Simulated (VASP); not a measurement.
# AlP (F-43m) in VASP: further runs

AlP is run at these levels: PBEsol; tasks: relaxation of cell and atoms.

Everything below comes from runs of VASP 6.6.1. Logs are shortened: lines on timing, memory, paths and dates and some standing lists are left out, and cuts for length are marked.

## (1) The cell of the first run

The structure is cubic, space group F-43m (No. 216). Conventional cell: a = 5.451 Å, b = 5.451 Å, c = 5.451 Å, α = 90.00°, β = 90.00°, γ = 90.00°. Within 3.1 Å of P (site symmetry -43m) lie 4 Al at 2.36 Å. Within 3.1 Å of Al (site symmetry -43m) lie 4 P at 2.36 Å.

## (2) Relaxation of cell and atoms, PBEsol

Input file INCAR:

```
PREC     = Accurate       # precision mode
ENCUT    = 500            # plane-wave cutoff, eV
EDIFF    = 1E-7           # SCF threshold, eV
ISMEAR   = -1             # smearing method
SIGMA    = 0.05           # smearing width, eV
LREAL    = False          # projectors in reciprocal space
LASPH    = True           # aspherical terms in the spheres
NELM     = 120            # most SCF steps
ALGO     = Normal         # electronic algorithm
ISIF     = 3              # what is computed and relaxed
LWAVE    = False          # write WAVECAR
LCHARG   = False          # write CHGCAR
GGA      = PS             # functional
IBRION   = 2              # ionic algorithm
NSW      = 80             # ionic steps
EDIFFG   = -0.01          # ionic threshold
GGA_COMPAT= False        
NELMIN   = 4
```

Input file KPOINTS:

```
regular mesh
0
Gamma
  8 8 8
```

Input file POSCAR:

```
AlP
1.0
    0.0000000000      2.7255000000      2.7255000000
    2.7255000000      0.0000000000      2.7255000000
    2.7255000000      2.7255000000      0.0000000000
P Al
1 1
Direct
    0.7500000000      0.7500000000      0.7500000000
    0.0000000000      0.0000000000      0.0000000000
```

Potentials or basis: VASP PAW PBE potentials, release 64 (P, Al).

On the command line:

```bash
$ cat potpaw_PBE.64/P/POTCAR potpaw_PBE.64/Al/POTCAR > POTCAR
$ mpirun -np 1 vasp_std > vasp.out
```

OUTCAR:

```text
PREC = Accurate
   ENCUT = 500
   EDIFF = 1E-7
   ISMEAR = -1
   LREAL = False
   LASPH = True
   NELM = 120
   ISIF = 3
   GGA = PS
   IBRION = 2
   NSW = 80
   EDIFFG = -0.01
   NELMIN = 4

 ion  position               nearest neighbor table
   1  0.750  0.750  0.750-   2 2.36   2 2.36   2 2.36   2 2.36
   2  0.000  0.000  0.000-   1 2.36   1 2.36   1 2.36   1 2.36

  LATTYP: Found a face centered cubic cell.
 ALAT       =     5.4510000000

  Lattice vectors:

 A1 = (   0.0000000000,   2.7255000000,   2.7255000000)
 A2 = (   2.7255000000,   0.0000000000,   2.7255000000)
 A3 = (   2.7255000000,   2.7255000000,   0.0000000000)

Analysis of symmetry for initial positions (statically):
=====================================================================
 Subroutine PRICEL returns:
 Original cell was already a primitive cell.

 Routine SETGRP: Setting up the symmetry group for a
 face centered cubic supercell.

 Subroutine GETGRP returns: Found 24 space group operations
 (whereof 24 operations were pure point group operations)
 out of a pool of 48 trial point group operations.

The static configuration has the point symmetry T_d .

Analysis of symmetry for dynamics (positions and initial velocities):
=====================================================================
 Subroutine PRICEL returns:
 Original cell was already a primitive cell.

 Routine SETGRP: Setting up the symmetry group for a
 face centered cubic supercell.

 Subroutine GETGRP returns: Found 24 space group operations
 (whereof 24 operations were pure point group operations)
 out of a pool of 48 trial point group operations.

The dynamic configuration has the point symmetry T_d .

 Subroutine INISYM returns: Found 24 space group operations
 (whereof 24 operations are pure point group operations),
 and found     1 'primitive' translations

----------------------------------------------------------------------------------------

                                     Primitive cell

  volume of cell :      40.4919

  direct lattice vectors                    reciprocal lattice vectors
     0.000000000  2.725500000  2.725500000    -0.183452578  0.183452578  0.183452578
     2.725500000  0.000000000  2.725500000     0.183452578 -0.183452578  0.183452578
     2.725500000  2.725500000  0.000000000     0.183452578  0.183452578 -0.183452578

  length of vectors
     3.854439064  3.854439064  3.854439064     0.317749185  0.317749185  0.317749185

  position of ions in fractional coordinates (direct lattice)
     0.750000000  0.750000000  0.750000000
     0.000000000  0.000000000  0.000000000

  ion indices of the primitive-cell ions
   primitive index   ion index
                 1           1
                 2           2

----------------------------------------------------------------------------------------

 KPOINTS: regular mesh

Automatic generation of k-mesh.
 Grid dimensions read from file:
 generate k-points for:    8    8    8

 Generating k-lattice:

  Cartesian coordinates                     Fractional coordinates (reciprocal lattice)
    -0.022931572  0.022931572  0.022931572     0.125000000  0.000000000  0.000000000
     0.022931572 -0.022931572  0.022931572     0.000000000  0.125000000  0.000000000
     0.022931572  0.022931572 -0.022931572     0.000000000  0.000000000  0.125000000

  Length of vectors
     0.039718648  0.039718648  0.039718648

  Shift w.r.t. Gamma in fractional coordinates (k-lattice)
     0.000000000  0.000000000  0.000000000

 Subroutine IBZKPT returns following result:
 ===========================================

 Found     29 irreducible k-points:

 Following reciprocal coordinates:
            Coordinates               Weight
  0.000000  0.000000  0.000000      1.000000
  0.125000  0.000000  0.000000      8.000000
  0.250000  0.000000  0.000000      8.000000
  0.375000  0.000000  0.000000      8.000000
  0.500000  0.000000  0.000000      4.000000
  0.125000  0.125000  0.000000      6.000000
[... 16 lines left out ...]
  0.500000  0.250000  0.125000     48.000000
 -0.375000  0.250000  0.125000     24.000000
 [... further k-points ...]
   k-points           NKPTS =     29   k-points in BZ     NKDIM =     29   number of bands    NBANDS=      8
   number of dos      NEDOS =    301   number of ions     NIONS =      2
   total plane-waves  NPLWV =  21952
   dimension x,y,z NGX =    28 NGY =   28 NGZ =   28
   dimension x,y,z NGXF=    56 NGYF=   56 NGZF=   56
   ions per type =               1   1
   NGX,Y,Z   is equivalent  to a cutoff of  12.08, 12.08, 12.08 a.u.
   NGXF,Y,Z  is equivalent  to a cutoff of  24.15, 24.15, 24.15 a.u.
 SYSTEM =  unknown system
   PREC   = accura    normal or accurate (medium, high low for compatibility)
   ISTART =      0    job   : 0-new  1-cont  2-samecut
   ICHARG =      2    charge: 1-file 2-atom 10-const
   ISPIN  =      1    spin polarized calculation?
   LNONCOLLINEAR =      F non collinear calculations
   LSORBIT =      F    spin-orbit coupling
   LASPH  =      T    aspherical Exc in radial PAW
   ENCUT  =  500.0 eV  36.75 Ry    6.06 a.u.   7.03  7.03  7.03*2*pi/ulx,y,z
   NELM   =    120;   NELMIN=  4; NELMDL= -5     # of ELM steps
   EDIFF  = 0.1E-06   stopping-criterion for ELM
   LREAL  =      F    real-space projection
   EDIFFG = -.1E-01   stopping-criterion for IOM
   NSW    =     80    number of steps for IOM
   IBRION =      2    ionic relax: 0-MD 1-quasi-New 2-CG
   NFREE  =      1    steps in history (QN), initial steepest desc. (CG)
   ISIF   =      3    stress and relaxation
   ISYM   =      2    0-nonsym 1-usesym 2-fastsym
   POTIM  = 0.5000    time-step for ionic-motion
   TEBEG  =    0.0;   TEEND  =   0.0 temperature during run
   PSTRESS=    0.0 pullay stress
   NELECT =       8.0000    total number of electrons
   NUPDOWN=      -1.0000    fix difference up-down
   EMIN   =  10.00;   EMAX   =-10.00  energy-range for DOS
   EFERMI =   0.00;   METHOD = LEGACY
   ISMEAR =    -1;   SIGMA  =   0.05  broadening in eV -4-tet -1-fermi 0-gaus
   EFERMI_NEDOS =   21; number of points for ismear=-14 and -15
   IALGO  =     38    algorithm
   IMIX   =      4    mixing-type and parameters
     AMIX     =   0.40;   BMIX     =  1.00
     AMIX_MAG =   1.60;   BMIX_MAG =  1.00
  volume/ion in A,a.u.               =      20.25       136.63
  Fermi-wavevector in a.u.,A,eV,Ry     =   0.953488  1.801831 12.369596  0.909140
  Thomas-Fermi vector in A             =   2.082148
   LORBIT       =      0    0 simple, 1 ext, 2 COOP (PROOUT), +10 PAW based schemes
   GGA     = PS    functional components
   LHFCALC =     F    Hartree Fock is set to
   AEXX    =    0.0000 exact exchange contribution
   IVDW    =     0    specifies the selected vdW correction
   LEPSILON=     F    determine dielectric tensor
   LRPA    =     F    only Hartree local field effects (RPA)
 conjugate gradient relaxation of ions
 non-spin polarized calculation
  energy-cutoff  :      500.00
  volume of cell :       40.49
 maximum number of plane-waves:      1056
   NGX = 13   NGY = 13   NGZ = 13

--------------------------------------- Ionic step        1  -------------------------------------------

 number of electron       8.0000000 magnetization

 Free energy of the ion-electron system (eV)
  ---------------------------------------------------
  ext. energy  EPLUGINS =         0.00000000
  ---------------------------------------------------
  free energy    TOTEN  =       -10.99372990 eV

  energy without entropy =      -10.99372989  energy(sigma->0) =      -10.99372990

------------------------ aborting loop because EDIFF is reached ----------------------------------------

  FORCE on cell =-STRESS in cart. coord.  units (eV):
  Direction    XX          YY          ZZ          XY          YZ          ZX
  --------------------------------------------------------------------------------------
  -------------------------------------------------------------------------------------
  Total        0.2496315      0.2496315      0.2496315      0.0000000      0.0000000      0.0000000
  in kB        9.8773727      9.8773727      9.8773727      0.0000000      0.0000000      0.0000000
  external PRESSURE =       9.8773727 kB  Pullay stress =       0.0000000 kB
[... 57 lines left out ...]
  energy  without entropy=      -10.9945731763  energy(sigma->0) =      -10.99457318

--------------------------------------- Ionic step        3  -------------------------------------------

 number of electron       8.0000000 magnetization

 Free energy of the ion-electron system (eV)
  ---------------------------------------------------
  ext. energy  EPLUGINS =         0.00000000
  ---------------------------------------------------
  free energy    TOTEN  =       -10.99510436 eV

  energy without entropy =      -10.99510435  energy(sigma->0) =      -10.99510435

 E-fermi :   5.2145     XC(G=0):  -9.3414

 val. band max:        4.4794363305   @ k =   0.0000   0.0000   0.0000
 cond. band min:       5.9297588821   @ k =   0.5000   0.5000   0.0000
 fundamental gap:      1.4503225516
 Fermi energy:         5.2145280344

 k-point     1 :       0.0000    0.0000    0.0000
  band No.  band energies     occupation
      1      -7.0130      2.00000
      2       4.4794      2.00000
      3       4.4794      2.00000
      4       4.4794      2.00000
      5       7.6313      0.00000
      6       8.9831      0.00000
      7       8.9831      0.00000
      8       8.9831      0.00000
[... 243 lines left out ...]
 k-point    24 :      -0.3750    0.2500    0.1250
  band No.  band energies     occupation
      1      -5.0166      2.00000
      2      -0.7095      2.00000
      3       1.8633      2.00000
      4       2.9845      2.00000
      5       8.3377      0.00000
      6       8.9138      0.00000
      7      11.2977      0.00000
      8      12.0890      0.00000

 [... further k-points ...]

------------------------ aborting loop because EDIFF is reached ----------------------------------------

  FORCE on cell =-STRESS in cart. coord.  units (eV):
  Direction    XX          YY          ZZ          XY          YZ          ZX
  --------------------------------------------------------------------------------------
  -------------------------------------------------------------------------------------
  Total        0.0007976      0.0007976      0.0007976      0.0000000      0.0000000      0.0000000
  in kB        0.0312118      0.0312118      0.0312118      0.0000000      0.0000000      0.0000000
  external PRESSURE =       0.0312118 kB  Pullay stress =       0.0000000 kB
[... 17 lines left out ...]
  FREE ENERGIE OF THE ION-ELECTRON SYSTEM (eV)
  ---------------------------------------------------
  free  energy   TOTEN  =       -10.9951043595 eV

  energy  without entropy=      -10.9951043480  energy(sigma->0) =      -10.99510435

 reached required accuracy - stopping structural energy minimisation
```

It took 13 s on 1 thread of AMD EPYC 9R45 (Zen 5), shared host; peak memory 0.12 GiB.

Results:

* Free energy: -10.9951 eV
* Relaxed volume: 20.47 Å³/atom
* Relaxed cell: a = 3.869 Å, b = 3.869 Å, c = 3.869 Å, α = 60.00°, β = 60.00°, γ = 60.00°
* Space group after relaxing (to 0.05 Å): F-43m (No. 216)
* Energy gained by relaxing: 0.7 meV/atom
* Ionic steps: 3
* Pressure after relaxing: 0.0 GPa
* Band gap on the k mesh: 1.45 eV, indirect (least direct gap 3.15 eV)

The path:
```csv
step,energy change (eV),largest force (eV/Å),pressure (GPa),volume (Å³)
1,0.0000,0.0000,0.99,40.49
2,-0.0008,0.0000,-0.59,41.23
3,-0.0014,0.0000,0.00,40.94
```

Final structure:
```
P Al
1.0
     0.00000    2.73558    2.73558
     2.73558    0.00000    2.73558
     2.73558    2.73558    0.00000
P Al
1 1
Direct
  0.75000 0.75000 0.75000
  0.00000 0.00000 0.00000
```

Caveat: the PAW data sets were made with another functional, which shifts forces and pressure a little. A k mesh can miss the band edges.

## (3) Relaxation of cell and atoms, PBEsol, target pressure 5 GPa, at which the enthalpy is minimised

Input file INCAR:

```
ALGO = Normal
EDIFF = 1E-7
EDIFFG = -0.01
ENCUT = 500
GGA = PS
GGA_COMPAT = F
IBRION = 2
ISIF = 3
ISMEAR = -1
LASPH = T
LCHARG = F
LREAL = F
LWAVE = F
NELM = 120
NELMIN = 4
NSW = 80
PREC = Accurate
PSTRESS = 50.0
SIGMA = 0.05
```

Input file KPOINTS:

```
k-points
0
Gamma
  8 8 8
```

POSCAR is that of step 2.

Potentials or basis: VASP PAW PBE potentials, release 64 (P, Al).

On the command line:

```bash
$ cat potpaw_PBE.64/P/POTCAR potpaw_PBE.64/Al/POTCAR > POTCAR
$ mpirun -np 1 vasp_std > vasp.out
```

It took 13 s on 1 thread of AMD EPYC 9R45 (Zen 5), shared host; peak memory 0.12 GiB.

The run converged. Its results:

* Free energy: -10.9645 eV
* Relaxed volume: 19.44 Å³/atom
* Relaxed cell: a = 3.803 Å, b = 3.803 Å, c = 3.803 Å, α = 60.00°, β = 60.00°, γ = 60.00°
* Space group after relaxing (to 0.05 Å): F-43m (No. 216)
* Energy change on relaxing (the enthalpy is what falls): +14.6 meV/atom
* Ionic steps: 3
* Pressure after relaxing: 5.0 GPa
* Band gap on the k mesh: 1.35 eV, indirect (least direct gap 3.56 eV)

The path:
```csv
step,energy change (eV),largest force (eV/Å),pressure (GPa),volume (Å³)
1,0.0000,0.0000,0.99,40.49
2,0.0846,0.0000,8.84,37.59
3,0.0292,0.0000,4.99,38.89
```

Final structure:
```yaml
crystal:
  lattice:
    - [0.00000, 2.68898, 2.68898]
    - [2.68898, 0.00000, 2.68898]
    - [2.68898, 2.68898, 0.00000]
  atoms:
    - { symbol: P, position: [0.75000, 0.75000, 0.75000] }
    - { symbol: Al, position: [0.00000, 0.00000, 0.00000] }
```

Levels at points of the mesh, in eV from the valence-band top:
```csv
k point,band 2,band 3,band 4,band 5,band 6,band 7
"(0.00, 0.00, 0.00)",0.00,0.00,0.00,3.59,4.57,4.57
"(0.50, 0.00, 0.00)",-5.79,-0.79,-0.79,2.90,4.76,4.76
"(0.50, 0.50, 0.00)",-5.50,-2.22,-2.22,1.35,2.35,11.38
```

Caveat: the cell is relaxed towards a set pressure, so the enthalpy falls and the energy may rise; the PAW data sets were made with another functional, which shifts forces and pressure a little. A k mesh can miss the band edges.
